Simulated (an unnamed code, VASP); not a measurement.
## One calculation of SbSCl, two programs

The input POSCAR:

```
SbSCl
1.0
    3.7274223502      0.0000000000      0.0000000000
   -1.8637111751      3.2280424459      0.0000000000
    0.0000000000      0.0000000000     30.0391443184
Sb S Cl
1 1 1
Direct
    0.3333333333      0.6666666667      0.3037829513
    0.6666666667      0.3333333333      0.3554571428
    0.6666666667      0.3333333333      0.2395871066
```

The input INCAR.step1:

```
PREC = Accurate
ENCUT = 400
EDIFF = 1E-5
ISMEAR = 0
SIGMA = 0.01
LREAL = F
LASPH = T
NELM = 120
ALGO = Normal
ISIF = 2
LWAVE = T
LDIPOL = T
IDIPOL = 3
DIPOL = 0.5 0.5 0.300
NBANDS = 16
GGA = PE
GGA_COMPAT = F
NELMDL = -8
```

File INCAR.step2:

```
PREC = Accurate
ENCUT = 400
EDIFF = 1E-6
ISMEAR = 0
SIGMA = 0.01
LREAL = F
LASPH = T
NELM = 120
ALGO = Normal
ISIF = 2
LWAVE = F
LCHARG = T
LDIPOL = T
IDIPOL = 3
DIPOL = 0.5 0.5 0.300
GGA = PE
LHFCALC = T
HFSCREEN = 0.2079
PRECFOCK = Normal
LELF = T
LVHAR = T
LVACPOTAV = T
NBANDS = 16
ISTART = 1
GGA_COMPAT = F
```

KPOINTS

```
regular mesh
0
Gamma
  6 6 1
```

Input for the unnamed code:

```yaml
crystal:
  lattice:
    - [3.7274223502, 0.0, 0.0]
    - [-1.8637111751, 3.2280424459, 0.0]
    - [0.0, 0.0, 30.0391443184]
  atoms:
    - { symbol: Sb, position: [0.3333333333, 0.6666666667, 0.3037829513] }
    - { symbol: S, position: [0.6666666667, 0.3333333333, 0.3554571428] }
    - { symbol: Cl, position: [0.6666666667, 0.3333333333, 0.2395871066] }
  periodic: [true, true, false]
kpoints:
  mp_grid: { grid: [6, 6, 1] }
  band_path:
    path:
      - [0.0, 0.0, 0.0]
      - [0.5, 0.0, 0.0]
      - [0.3333333333, 0.3333333333, 0.0]
      - [0.0, 0.25, 0.0]
      - [0.117188, 0.117187, 0.0]
      - [0.0, 0.5, 0.0]
    npoints: 1
hamiltonian:
  xc: hse06
scf:
  occupations: { method: fixed }
  n_extra_bands: 4
output:
  forces: true
  stress: true
  eigenvalues: true
```

Change from the starting cell: hydrostatic strain -2.0%.

Alike in both runs: task single point; functional HSE06; k mesh 6 × 6 × 1; no spin polarisation.

```csv
,VASP,unnamed code
version,VASP 6.6.1,unnamed code
potentials or method,"VASP PAW PBE potentials, release 64 (Sb, S, Cl)","plane waves, PAW"
plane-wave cutoff (eV),400,420
occupations,"gaussian, width 0.01 eV",fixed
valence electrons in the cell,18,28
```

The unnamed code gave:

```
gap on the k mesh at the Fermi level (eV) : 2.15
rms of the force components (eV/Å)        : 0.082
```

Question: Which values does VASP return?

Answer: gap on the k mesh at the Fermi level (eV): 2.14; rms of the force components (eV/Å): 0.118.

Atom by atom the forces differ by 0.036 eV/Å (rms over components). VASP's potentials hold 18 valence electrons a cell and the unnamed code's 28, so a difference there can come from the potentials and not from the codes. The unnamed code's warnings: stress exchange threshold loose, stress scf threshold loose.

Neither program's run includes spin-orbit coupling.

Run times:

- unnamed code: 6.2 min of wall time on 4 threads of an Intel Xeon at 2.5 GHz (Skylake/Cascade Lake), started by `dft run input.yaml --threads 4 --pin off --max-ram 5529MiB --backend cpu --events-out ev --progress --plain --runs-dir out`.

Each time is that of a single run on a shared host, so it is rough. A time includes anything else that the run computed. The unnamed code was a development build.
